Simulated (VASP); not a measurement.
Write the native input for VASP 6.6.1 that does the following.

- Task: single point
- Functional: PBE
- Potentials or basis: VASP PAW PBE potentials, release 64 (Y_sv, O, Sb)
- Cutoff: 520 eV
- k mesh: 4 × 3 × 2
- Occupations: fermi-dirac, width 0.1 eV
- Spin: no spin polarisation
- Dipole correction: no
- Further INCAR settings: ALGO = Normal; EDIFF = 1e-06; NBANDS = 39

The structure of Y4Sb2O lies in POSCAR:

```
Y4Sb2O
1.0
   -0.0212090000      4.3580740000      0.1238670000
    4.6839590000     -0.0212090000      0.0232920000
    2.2906830000      1.9520290000     -7.9539300000
Y O Sb
4 1 2
Direct
    0.5123911243     -0.0007792141      0.9987659185
    0.9916648949      0.5119753453      0.9924117367
    0.3589735997      0.2959454956      0.3381318600
    0.6342350170      0.6673540253      0.6797817933
    0.4859847100      0.4913151183      1.0031223785
    0.1564132026      0.1205226962      0.7101323055
    0.8694656449      0.8193774833      0.2914933927
```

These files were run (other wordings do the same):

INCAR

```
ALGO = Normal ; EDIFF = 1E-6
ENCUT = 520 ; GGA = PE
GGA_COMPAT = F ; ISIF = 2
ISMEAR = -1 ; LASPH = T
LCHARG = F ; LREAL = F
LWAVE = F ; NBANDS = 39
NELM = 120 ; PREC = Accurate
SIGMA = 0.1
```

KPOINTS

```
k-points
0
Gamma
  4 3 2
```

Potentials or basis: VASP PAW PBE potentials, release 64 (Y_sv, O, Sb).

Command:

```bash
$ cat potpaw_PBE.64/Y_sv/POTCAR potpaw_PBE.64/O/POTCAR potpaw_PBE.64/Sb/POTCAR > POTCAR
$ mpirun -np 1 vasp_std > vasp.out
```

Results of the run:

```
Pressure               : 4.3 GPa
Largest force          : 1.377 eV/Å
Band gap on the k mesh : zero (bands 30 and 31 overlap by 0.83 eV)
```

Caveat: the k points lie up to 0.46 Å⁻¹ apart, too coarse for converged energies and pressures of a metal; spin-orbit coupling is left out, which moves the levels of the heavy elements; forces of over 1 eV/Å act on the atoms, so gaps and moduli don't describe the material at rest.

Wall time 66 s on 1 thread of Intel Xeon 8481C, with other jobs on the host, peak memory 0.31 GiB.
